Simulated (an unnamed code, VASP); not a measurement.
## One calculation of C, two programs

Contents of INCAR:

```
ALGO = Normal
EDIFF = 1E-7
ENCUT = 520
ISIF = 2
ISMEAR = 0
LASPH = T
LCHARG = T
LELF = T
LREAL = F
LVHAR = T
LWAVE = F
NBANDS = 11
NELM = 60
PREC = Accurate
SIGMA = 0.05
```

The input KPOINTS:

```
k-points
0
Gamma
  12 12 12
```

POSCAR

```
C
1.0
    0.0000000000      1.8226760854      1.7368280417
    1.8226760854      0.0000000000      1.7368280417
    1.8226760854      1.8226760854      0.0000000000
C
2
Direct
    0.5000000000      0.5000000000      0.5000000000
    0.7500000000      0.7500000000      0.7500000000
```

Input for the unnamed code:

```yaml
crystal:
  lattice:
    - [0.0, 1.8226760854, 1.7368280417]
    - [1.8226760854, 0.0, 1.7368280417]
    - [1.8226760854, 1.8226760854, 0.0]
  atoms:
    - { symbol: C, position: [0.5, 0.5, 0.5] }
    - { symbol: C, position: [0.75, 0.75, 0.75] }
basis:
  ecutwfc: 520.0
kpoints:
  mp_grid: { grid: [12, 12, 12] }
hamiltonian:
  xc: lda
  pseudopotentials: { kind: paw, paw: { folder: soft_1 } }
scf:
  occupations: { method: gaussian, width: 0.05 }
output:
  forces: true
  stress: true
  eigenvalues: true
```

Alike in both runs: task single point; functional LDA; k mesh 12 × 12 × 12; occupations gaussian, width 0.05 eV; no spin polarisation.

```csv
,VASP,unnamed code
version,VASP 6.6.1,unnamed code
potentials or method,"VASP PAW LDA potentials, release 64 (C), cutoff 520 eV","scalar-relativistic, plane waves, PAW"
valence electrons in the cell,8,8
```

```csv
,VASP,unnamed code,unnamed code less VASP
gap on the k mesh at the Fermi level (eV),2.90,2.91,+0.007
least direct gap on the mesh (eV),4.68,4.67,-0.001
pressure (GPa),-18.6,-20.1,-1.45
"traceless stress, the component that is largest in VASP (GPa)",27.75,27.80,+0.042
```

LDA's correlation is that of Perdew and Zunger in VASP and of Perdew and Wang (1992) in the unnamed code.

Run times:

- unnamed code: 1.2 s of wall time on 1 thread of an Arm Neoverse V2, started by `dft run input.yaml --threads 1 --pin off --max-ram 2048MiB --backend cpu --events-out ev --progress --plain --runs-dir out`.

Each time is that of a single run on a host shared with other jobs, which can slow it. A time includes anything else that the run computed. The unnamed code was a development build.
